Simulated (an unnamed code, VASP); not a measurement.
CoO in VASP and in the unnamed code

The input INCAR:

```
SYSTEM = CoO
  PREC = Accurate
  ENCUT = 700
  EDIFF = 1E-6
  ISMEAR = 0
  SIGMA = 0.02
  LREAL = .False.
  LASPH = .True.
  NELM = 200
  ALGO = Normal
  ISIF = 2
  LWAVE = .False.
  LCHARG = .True.
  ISPIN = 2
  MAGMOM = 3 -3 0 0
  LORBIT = 11
  LMAXMIX = 4
  LDAU = .True.
  LDAUTYPE = 2
  LDAUL = 2 -1
  LDAUU = 3.32 0
  LDAUJ = 0 0
  LDAUPRINT = 1
  GGA = PE
  LELF = .True.
  LVHAR = .True.
  NBANDS = 35
  GGA_COMPAT = .False.
```

KPOINTS

```
regular mesh
0
Gamma
  10 10 5
  0 0 0
```

The input POSCAR:

```
CoO
1.0
    2.6612513074      0.0000000000      2.6612513074
    0.0000000000      2.6612513074      2.6612513074
    0.0000000000      0.0000000000      5.3225026149
Co O
2 2
Direct
    0.0000000000      1.0000000000      1.0000000000
    0.0000000000      1.0000000000      0.5000000000
    0.5000000000      0.5000000000      0.7500000000
    0.5000000000      0.5000000000      0.2500000000
```

Input for the unnamed code:

```yaml
crystal:
  lattice:
    - [2.6612513074, 0.0, 2.6612513074]
    - [0.0, 2.6612513074, 2.6612513074]
    - [0.0, 0.0, 5.3225026149]
  atoms:
    - { symbol: Co, position: [0.0, 1.0, 1.0], spin: 3.0 }
    - { symbol: O, position: [0.5, 0.5, 0.75] }
    - { symbol: Co, position: [0.0, 1.0, 0.5], spin: -3.0 }
    - { symbol: O, position: [0.5, 0.5, 0.25] }
basis:
  ecutwfc: 420
kpoints:
  mp_grid: { grid: [10, 10, 5] }
hamiltonian:
  xc: pbe
  hubbard: { sites: [{ species: Co, l: d, u_eff: 3.32 }] }
scf:
  occupations: { method: gaussian, width: 0.02 }
output:
  forces: true
  stress: true
  eigenvalues: true
  populations: true
magnetization:
  spin_polarized: true
```

Alike in both runs: task single point; functional PBE; k mesh 10 × 10 × 5; occupations gaussian, width 0.02 eV; collinear spin; Hubbard terms Co d U = 3.32 eV.

|  | VASP | unnamed code |
| --- | --- | --- |
| version | VASP 6.6.1 | unnamed code |
| potentials or method | VASP PAW PBE potentials, release 64 (Co_sv, O) | scalar-relativistic, plane waves, PAW |
| plane-wave cutoff (eV) | 700 | 420 |
| valence electrons in the cell | 46 | 46 |

|  | VASP | unnamed code | unnamed code less VASP |
| --- | --- | --- | --- |
| gap on the k mesh at the Fermi level (eV) | 1.45 | 1.39 | -0.058 |
| least direct gap on the mesh (eV) | 2.34 | 2.24 | -0.102 |
| pressure (GPa) | -5.3 | -2.8 | +2.55 |
| net moment per atom (μB) | 0.00 | 0.00 | 0.000 |
| size of the moment on the site where the two differ most (μB) | 2.60 | 2.57 | -0.026 |

Site moments also hang on the region over which each program counts them. The programs project onto different local orbitals, so the same U acts differently, and such runs can settle in different states.

How long it took:

- unnamed code: 4.8 s of wall time on 1 thread of an AMD EPYC 9R45 (Zen 5), started by `dft run input.yaml --threads 1 --pin off --max-ram 2560MiB --backend cpu --events-out ev --progress --plain --runs-dir out`.

Each time is that of a single run on a host shared with other jobs, which can slow it. A run may also have computed things that aren't shown. The unnamed code was a development build. These times show the scale of the cost.
